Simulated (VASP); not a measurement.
# HfN in VASP: further runs

HfN is run at these levels: LDA; tasks: single point.

Program: VASP 6.6.1. These are calculated values, not measurements. Logs are shortened: lines on timing, memory, paths and dates and some standing lists are left out, and cuts for length are marked.

## Step 1: The cell of the first run

The cell holds a slab with vacuum, 6 atoms: a = 3.159 Å, b = 3.159 Å, c = 20.468 Å, α = 90.00°, β = 90.00°, γ = 90.00°.

## Step 2: Single point, LDA

INCAR

```
SYSTEM = HfN
  ALGO = Normal
  DIPOL = 0.5 0.5 0.500
  EDIFF = 1E-6
  ENCUT = 520
  IDIPOL = 3
  ISIF = 2
  ISMEAR = -1
  LASPH = .True.
  LCHARG = .False.
  LDIPOL = .True.
  LREAL = .False.
  LWAVE = .False.
  NBANDS = 32
  NELM = 100
  PREC = Accurate
  SIGMA = 0.08
```

KPOINTS

```
k-points
0
Gamma
  13 13 1
  0 0 0
```

POSCAR

```
HfN
1.0
    3.1594338975      0.0000000000      0.0000000000
    0.0000000000      3.1594338975      0.0000000000
    0.0000000000      0.0000000000     20.4681000000
Hf N
3 3
Direct
    0.2500000000      0.2500000000      0.3967978346
    0.7500000000      0.7500000000      0.4999999967
    0.2500000000      0.2500000000      0.6032021721
    0.7500000000      0.7500000000      0.3870498990
    0.2500000000      0.2500000000      0.5000000025
    0.7500000000      0.7500000000      0.6129500951
```

Potentials or basis: VASP PAW LDA potentials, release 64 (Hf_pv, N).

On the command line:

```console
cat potpaw_LDA.64/Hf_pv/POTCAR potpaw_LDA.64/N/POTCAR > POTCAR
mpirun -np 1 vasp_std > vasp.out
```

OUTCAR:

```text
SYSTEM = HfN
   EDIFF = 1E-6
   ENCUT = 520
   ISIF = 2
   ISMEAR = -1
   LASPH = .True.
   LREAL = .False.
   NELM = 100
   PREC = Accurate

 ion  position               nearest neighbor table
   1  0.250  0.250  0.397-   5 2.11   4 2.24   4 2.24   4 2.24   4 2.24   2 3.07   2 3.07   2 3.07
                             2 3.07
   2  0.750  0.750  0.500-   5 2.23   5 2.23   5 2.23   5 2.23   4 2.31   6 2.31   1 3.07   1 3.07
                             1 3.07   1 3.07   3 3.07   3 3.07   3 3.07   3 3.07
   3  0.250  0.250  0.603-   5 2.11   6 2.24   6 2.24   6 2.24   6 2.24   2 3.07   2 3.07   2 3.07
                             2 3.07
   4  0.750  0.750  0.387-   1 2.24   1 2.24   1 2.24   1 2.24   2 2.31
   5  0.250  0.250  0.500-   1 2.11   3 2.11   2 2.23   2 2.23   2 2.23   2 2.23
   6  0.750  0.750  0.613-   3 2.24   3 2.24   3 2.24   3 2.24   2 2.31

  LATTYP: Found a simple tetragonal cell.
 ALAT       =     3.1594338975
 C/A-ratio  =     6.4784074186

  Lattice vectors:

 A1 = (   3.1594338975,   0.0000000000,   0.0000000000)
 A2 = (   0.0000000000,   3.1594338975,   0.0000000000)
 A3 = (   0.0000000000,   0.0000000000,  20.4681000000)

Analysis of symmetry for initial positions (statically):
=====================================================================
 Subroutine PRICEL returns:
 Original cell was already a primitive cell.

 Routine SETGRP: Setting up the symmetry group for a
 simple tetragonal supercell.

 Subroutine GETGRP returns: Found 16 space group operations
 (whereof  4 operations were pure point group operations)
 out of a pool of 16 trial point group operations.

The static configuration has the point symmetry C_2v.
 The point group associated with its full space group is D_4h.

Analysis of symmetry for dynamics (positions and initial velocities):
=====================================================================
 Subroutine PRICEL returns:
 Original cell was already a primitive cell.

 Routine SETGRP: Setting up the symmetry group for a
 simple tetragonal supercell.

 Subroutine GETGRP returns: Found 16 space group operations
 (whereof  4 operations were pure point group operations)
 out of a pool of 16 trial point group operations.

The dynamic configuration has the point symmetry C_2v.
 The point group associated with its full space group is D_4h.

 Subroutine INISYM returns: Found 16 space group operations
 (whereof  4 operations are pure point group operations),
 and found     1 'primitive' translations

----------------------------------------------------------------------------------------

                                     Primitive cell
[... 112 lines left out ...]
   EMIN   =  10.00;   EMAX   =-10.00  energy-range for DOS
   EFERMI =   0.00;   METHOD = LEGACY
   ISMEAR =    -1;   SIGMA  =   0.08  broadening in eV -4-tet -1-fermi 0-gaus
   EFERMI_NEDOS =   21; number of points for ismear=-14 and -15
   IALGO  =     38    algorithm
   IMIX   =      4    mixing-type and parameters
     AMIX     =   0.40;   BMIX     =  1.00
     AMIX_MAG =   1.60;   BMIX_MAG =  1.00
  volume/ion in A,a.u.               =      34.05       229.80
  Fermi-wavevector in a.u.,A,eV,Ry     =   0.988660  1.868297 13.298996  0.977449
  Thomas-Fermi vector in A             =   2.120203
   LORBIT       =      0    0 simple, 1 ext, 2 COOP (PROOUT), +10 PAW based schemes
   GGA     = CA    functional components
   LHFCALC =     F    Hartree Fock is set to
   AEXX    =    0.0000 exact exchange contribution
   IVDW    =     0    specifies the selected vdW correction
   LEPSILON=     F    determine dielectric tensor
   LRPA    =     F    only Hartree local field effects (RPA)
 non-spin polarized calculation
  energy-cutoff  :      520.00
  volume of cell :      204.31
 maximum number of plane-waves:      5552
 NGX is ok and might be reduce to    24
   NGX = 11   NGY = 11   NGZ = 77

 dipolmoment           0.000000      0.000000     -0.000000 electrons x Angstroem

 number of electron      44.9999999 magnetization

 dipolmoment           0.000000      0.000000      0.000002 electrons x Angstroem

 Free energy of the ion-electron system (eV)
  ---------------------------------------------------
  ext. energy  EPLUGINS =         0.00000000
  ---------------------------------------------------
  free energy    TOTEN  =       -69.28091818 eV

  energy without entropy =      -69.24012434  energy(sigma->0) =      -69.26052126

 E-fermi :   0.9992     XC(G=0):  -5.3082

 val. band max:        0.9868415814   @ k =   0.0769   0.0769   0.0000
 cond. band min:       1.0149132274   @ k =   0.0769   0.0000   0.0000
 fundamental gap:      0.0280716459
 Fermi energy:         0.9992488636

 k-point     1 :       0.0000    0.0000    0.0000
  band No.  band energies     occupation
      1     -30.7793      2.00000
      2     -30.6434      2.00000
      3     -30.1737      2.00000
      4     -30.1737      2.00000
      5     -30.0619      2.00000
      6     -30.0619      2.00000
[... 829 lines left out ...]
     31       5.5220      0.00000
     32       5.7650      0.00000

 [... further k-points ...]

------------------------ aborting loop because EDIFF is reached ----------------------------------------

 vacuum level on the upper side and lower side of the slab       (xc-potential included)        -0.207        -0.207

  FORCE on cell =-STRESS in cart. coord.  units (eV):
  Direction    XX          YY          ZZ          XY          YZ          ZX
  --------------------------------------------------------------------------------------
  -------------------------------------------------------------------------------------
  Total       -5.9750077     -5.9750077     -0.3661802      0.0000000     -0.0000000      0.0000000
  in kB      -46.8546798    -46.8546798     -2.8715038      0.0000000     -0.0000000      0.0000000
  external PRESSURE =     -32.1936211 kB  Pullay stress =       0.0000000 kB

 VOLUME and BASIS-vectors are now :
 -----------------------------------------------------------------------------
  energy-cutoff  :      520.00
  volume of cell :      204.31
      direct lattice vectors                 reciprocal lattice vectors
     3.159433898  0.000000000  0.000000000     0.316512398  0.000000000  0.000000000
     0.000000000  3.159433898  0.000000000     0.000000000  0.316512398  0.000000000
     0.000000000  0.000000000 20.468100000     0.000000000  0.000000000  0.048856513

 POSITION                                       TOTAL-FORCE (eV/Angst)
 -----------------------------------------------------------------------------------
      0.78986      0.78986      8.12170        -0.000000     -0.000000      0.024452
      2.36958      2.36958     10.23405         0.000000     -0.000000      0.000000
      0.78986      0.78986     12.34640        -0.000000     -0.000000     -0.024452
      2.36958      2.36958      7.92218         0.000000      0.000000      0.046642
      0.78986      0.78986     10.23405        -0.000000     -0.000000      0.000000
      2.36958      2.36958     12.54592         0.000000      0.000000     -0.046642
 -----------------------------------------------------------------------------------
    total drift:                                0.000000      0.000000      0.000368

  FREE ENERGIE OF THE ION-ELECTRON SYSTEM (eV)
  ---------------------------------------------------
  free  energy   TOTEN  =       -69.2809181849 eV

  energy  without entropy=      -69.2401243395  energy(sigma->0) =      -69.26052126

 vacuum level on the upper side and lower side of the slab         3.498         3.498
```

OSZICAR:

```text
N       E                     dE             d eps       ncg     rms          rms(c)
DAV:   1     0.255885155181E+03    0.25589E+03   -0.23769E+04  2152   0.120E+03
DAV:   2    -0.558178874895E+02   -0.31170E+03   -0.30039E+03  2336   0.308E+02
DAV:   3    -0.795549151405E+02   -0.23737E+02   -0.23339E+02  2280   0.731E+01
[... 16 lines left out ...]
DAV:  20    -0.692808636992E+02   -0.40002E-04   -0.67456E-06  1768   0.410E-03    0.313E-03
DAV:  21    -0.692809027835E+02   -0.39084E-04   -0.38808E-06  1640   0.300E-03    0.663E-03
DAV:  22    -0.692809126908E+02   -0.99073E-05   -0.97873E-07  1752   0.212E-03    0.878E-04
DAV:  23    -0.692809178028E+02   -0.51120E-05   -0.72905E-07  1528   0.809E-04    0.122E-03
DAV:  24    -0.692809181849E+02   -0.38204E-06   -0.43732E-08  1568   0.341E-04
   1 F= -.69280918E+02 E0= -.69260521E+02  d E =-.407938E-01
```

Wall time 3.6 min (1 thread of Intel Xeon Platinum 8488C (Sapphire Rapids), shared host); peak memory 0.32 GiB.

Results:

```yaml
Free_energy: -69.2809 eV
Largest_force: 0.047 eV/Å
Band_gap_on_the_k_mesh: zero (an odd number of electrons rules out a gap without spin polarisation)
```

Forces on the atoms (eV/Å):
```
Hf   0.000  0.000  0.024
Hf   0.000  0.000  0.000
Hf   0.000  0.000 -0.024
N    0.000  0.000  0.047
N    0.000  0.000  0.000
N    0.000  0.000 -0.047
```

Caveat: spin-orbit coupling is left out, which moves the levels of the heavy elements.

## Step 3: Single point, LDA

INCAR

```
  PREC = Accurate
  ENCUT = 520
  EDIFF = 1E-6
  ISMEAR = -1
  SIGMA = 0.08
  LREAL = False
  LASPH = True
  NELM = 60
  ALGO = Normal
  ISIF = 2
  LWAVE = False
  LCHARG = False
  GGA = CA
  NBANDS = 32
```

KPOINTS

```
regular mesh
0
Gamma
  13 13 1
```

POSCAR is that of step 2.

Potentials or basis: VASP PAW LDA potentials, release 64 (Hf_pv, N).

On the command line:

```console
cat potpaw_LDA.64/Hf_pv/POTCAR potpaw_LDA.64/N/POTCAR > POTCAR
mpirun -np 1 vasp_std > vasp.out
```

Run time: 3.6 min. Hardware: 1 thread of Intel Xeon Platinum 8488C (Sapphire Rapids), shared host; peak memory 0.32 GiB.

It converged, with:

```yaml
Free_energy: -69.2809 eV
Largest_force: 0.047 eV/Å
Band_gap_on_the_k_mesh: zero (an odd number of electrons rules out a gap without spin polarisation)
```

Forces in eV/Å, atoms in the order of the input:
```
Hf   0.000  0.000  0.024
Hf   0.000  0.000  0.000
Hf   0.000  0.000 -0.024
N    0.000  0.000  0.047
N    0.000  0.000  0.000
N    0.000  0.000 -0.047
```

Levels at points of the mesh, in eV from the Fermi level:
```csv
k point,band 19,band 20,band 21,band 22,band 23,band 24,band 25,band 26,band 27,band 28
"(0.00, 0.00, 0.00)",-2.80,-2.80,-2.57,-2.57,-2.22,-0.70,-0.05,0.25,0.25,1.11
```

Caveat: there is no dipole correction, which matters where the two faces differ; spin-orbit coupling is left out, which moves the levels of the heavy elements.

## Step 4: Single point, LDA

INCAR

```
ALGO = Normal
EDIFF = 1E-6
ENCUT = 520
ISIF = 2
ISMEAR = -1
LASPH = T
LCHARG = T
LELF = T
LREAL = F
LVHAR = T
LWAVE = F
NBANDS = 32
NELM = 80
PREC = Accurate
SIGMA = 0.08
```

KPOINTS

```
k-points
0
Gamma
  13 13 1
```

POSCAR

```
HfN
1.0
    3.1594338637      0.0000000000      0.0000000000
    0.0000000000      3.1594338637      0.0000000000
    0.0000000000      0.0000000000     20.4681000000
Hf N
3 3
Direct
    0.2500000000      0.2500000000      0.3967978342
    0.7500000000      0.7500000000      0.4999999966
    0.2500000000      0.2500000000      0.6032021723
    0.7500000000      0.7500000000      0.3870498989
    0.2500000000      0.2500000000      0.5000000021
    0.7500000000      0.7500000000      0.6129500960
```

Potentials or basis: VASP PAW LDA potentials, release 64 (Hf_pv, N).

On the command line:

```console
cat potpaw_LDA.64/Hf_pv/POTCAR potpaw_LDA.64/N/POTCAR > POTCAR
mpirun -np 1 vasp_std > vasp.out
```

OUTCAR:

```text
EDIFF = 1E-6
   ENCUT = 520
   ISIF = 2
   ISMEAR = -1
   LASPH = T
   LREAL = F
   NELM = 80
   PREC = Accurate

 ion  position               nearest neighbor table
   1  0.250  0.250  0.397-   5 2.11   4 2.24   4 2.24   4 2.24   4 2.24   2 3.07   2 3.07   2 3.07
                             2 3.07
   2  0.750  0.750  0.500-   5 2.23   5 2.23   5 2.23   5 2.23   4 2.31   6 2.31   1 3.07   1 3.07
                             1 3.07   1 3.07   3 3.07   3 3.07   3 3.07   3 3.07
   3  0.250  0.250  0.603-   5 2.11   6 2.24   6 2.24   6 2.24   6 2.24   2 3.07   2 3.07   2 3.07
                             2 3.07
   4  0.750  0.750  0.387-   1 2.24   1 2.24   1 2.24   1 2.24   2 2.31
   5  0.250  0.250  0.500-   1 2.11   3 2.11   2 2.23   2 2.23   2 2.23   2 2.23
   6  0.750  0.750  0.613-   3 2.24   3 2.24   3 2.24   3 2.24   2 2.31

  LATTYP: Found a simple tetragonal cell.
 ALAT       =     3.1594338637
 C/A-ratio  =     6.4784074879

  Lattice vectors:

 A1 = (   3.1594338637,   0.0000000000,   0.0000000000)
 A2 = (   0.0000000000,   3.1594338637,   0.0000000000)
 A3 = (   0.0000000000,   0.0000000000,  20.4681000000)

Analysis of symmetry for initial positions (statically):
=====================================================================
 Subroutine PRICEL returns:
 Original cell was already a primitive cell.

 Routine SETGRP: Setting up the symmetry group for a
 simple tetragonal supercell.

 Subroutine GETGRP returns: Found 16 space group operations
 (whereof  4 operations were pure point group operations)
 out of a pool of 16 trial point group operations.

The static configuration has the point symmetry C_2v.
 The point group associated with its full space group is D_4h.

Analysis of symmetry for dynamics (positions and initial velocities):
=====================================================================
 Subroutine PRICEL returns:
 Original cell was already a primitive cell.

 Routine SETGRP: Setting up the symmetry group for a
 simple tetragonal supercell.

 Subroutine GETGRP returns: Found 16 space group operations
 (whereof  4 operations were pure point group operations)
[... 136 lines left out ...]
   GGA     = CA    functional components
   LHFCALC =     F    Hartree Fock is set to
   AEXX    =    0.0000 exact exchange contribution
   IVDW    =     0    specifies the selected vdW correction
   LEPSILON=     F    determine dielectric tensor
   LRPA    =     F    only Hartree local field effects (RPA)
 non-spin polarized calculation
  energy-cutoff  :      520.00
  volume of cell :      204.31
 maximum number of plane-waves:      5552
 NGX is ok and might be reduce to    24
   NGX = 11   NGY = 11   NGZ = 77

 number of electron      44.9999999 magnetization

 Free energy of the ion-electron system (eV)
  ---------------------------------------------------
  ext. energy  EPLUGINS =         0.00000000
  ---------------------------------------------------
  free energy    TOTEN  =       -69.28091831 eV

  energy without entropy =      -69.24012447  energy(sigma->0) =      -69.26052139

 E-fermi :   0.9992     XC(G=0):  -5.3082

 val. band max:        0.9868416382   @ k =   0.0769   0.0769   0.0000
 cond. band min:       1.0149132294   @ k =   0.0769   0.0000   0.0000
 fundamental gap:      0.0280715912
 Fermi energy:         0.9992489094

 k-point     1 :       0.0000    0.0000    0.0000
  band No.  band energies     occupation
      1     -30.7793      2.00000
      2     -30.6434      2.00000
      3     -30.1737      2.00000
      4     -30.1737      2.00000
      5     -30.0619      2.00000
      6     -30.0619      2.00000
[... 829 lines left out ...]
     31       5.5220      0.00000
     32       5.7650      0.00000

 [... further k-points ...]

------------------------ aborting loop because EDIFF is reached ----------------------------------------

  FORCE on cell =-STRESS in cart. coord.  units (eV):
  Direction    XX          YY          ZZ          XY          YZ          ZX
  --------------------------------------------------------------------------------------
  -------------------------------------------------------------------------------------
  Total       -5.9750042     -5.9750042     -0.3661799      0.0000000      0.0000000      0.0000000
  in kB      -46.8546538    -46.8546538     -2.8715013      0.0000000      0.0000000      0.0000000
  external PRESSURE =     -32.1936030 kB  Pullay stress =       0.0000000 kB

 VOLUME and BASIS-vectors are now :
 -----------------------------------------------------------------------------
  energy-cutoff  :      520.00
  volume of cell :      204.31
      direct lattice vectors                 reciprocal lattice vectors
     3.159433864  0.000000000  0.000000000     0.316512402  0.000000000  0.000000000
     0.000000000  3.159433864  0.000000000     0.000000000  0.316512402  0.000000000
     0.000000000  0.000000000 20.468100000     0.000000000  0.000000000  0.048856513

 POSITION                                       TOTAL-FORCE (eV/Angst)
 -----------------------------------------------------------------------------------
      0.78986      0.78986      8.12170        -0.000000      0.000000      0.024452
      2.36958      2.36958     10.23405        -0.000000      0.000000      0.000000
      0.78986      0.78986     12.34640         0.000000      0.000000     -0.024452
      2.36958      2.36958      7.92218        -0.000000     -0.000000      0.046642
      0.78986      0.78986     10.23405        -0.000000      0.000000      0.000000
      2.36958      2.36958     12.54592         0.000000     -0.000000     -0.046642
 -----------------------------------------------------------------------------------
    total drift:                               -0.000000     -0.000000      0.000289

  FREE ENERGIE OF THE ION-ELECTRON SYSTEM (eV)
  ---------------------------------------------------
  free  energy   TOTEN  =       -69.2809183112 eV

  energy  without entropy=      -69.2401244657  energy(sigma->0) =      -69.26052139
```

OSZICAR:

```text
N       E                     dE             d eps       ncg     rms          rms(c)
DAV:   1     0.255885158687E+03    0.25589E+03   -0.23769E+04  2152   0.120E+03
DAV:   2    -0.558178879032E+02   -0.31170E+03   -0.30039E+03  2336   0.308E+02
DAV:   3    -0.795549153313E+02   -0.23737E+02   -0.23339E+02  2280   0.731E+01
[... 16 lines left out ...]
DAV:  20    -0.692808638272E+02   -0.40003E-04   -0.67461E-06  1768   0.410E-03    0.313E-03
DAV:  21    -0.692809029076E+02   -0.39080E-04   -0.38799E-06  1640   0.300E-03    0.663E-03
DAV:  22    -0.692809128181E+02   -0.99104E-05   -0.97913E-07  1752   0.212E-03    0.878E-04
DAV:  23    -0.692809179295E+02   -0.51114E-05   -0.72903E-07  1528   0.809E-04    0.122E-03
DAV:  24    -0.692809183112E+02   -0.38165E-06   -0.43731E-08  1568   0.341E-04
   1 F= -.69280918E+02 E0= -.69260521E+02  d E =-.407938E-01
```

stdout:

```text
POSCAR found type information on POSCAR HfN
 POSCAR found :  2 types and       6 ions
 scaLAPACK will be used
 LDA part: xc-table for (Slater(with rela. corr.)+CA(PZ))
 , standard interpolation
 POSCAR, INCAR and KPOINTS ok, starting setup
 FFT: planning ... GRIDC
 FFT: planning ... GRID_SOFT
 FFT: planning ... GRID
 WAVECAR not read
 entering main loop
```

Wall time 5.3 min (1 thread of Intel Xeon 8259CL, shared host); peak memory 0.33 GiB.

What came out:

```yaml
Free_energy: -69.2809 eV
Largest_force: 0.047 eV/Å
Band_gap_on_the_k_mesh: zero (an odd number of electrons rules out a gap without spin polarisation)
```

Forces in eV/Å, atoms in the order of the input:
```
Hf   0.000  0.000  0.024
Hf   0.000  0.000  0.000
Hf   0.000  0.000 -0.024
N    0.000  0.000  0.047
N    0.000  0.000  0.000
N    0.000  0.000 -0.047
```

Caveat: there is no dipole correction, which matters where the two faces differ; spin-orbit coupling is left out, which moves the levels of the heavy elements.

The gap in the log of VASP goes by the Fermi energy; the results here count the filled bands.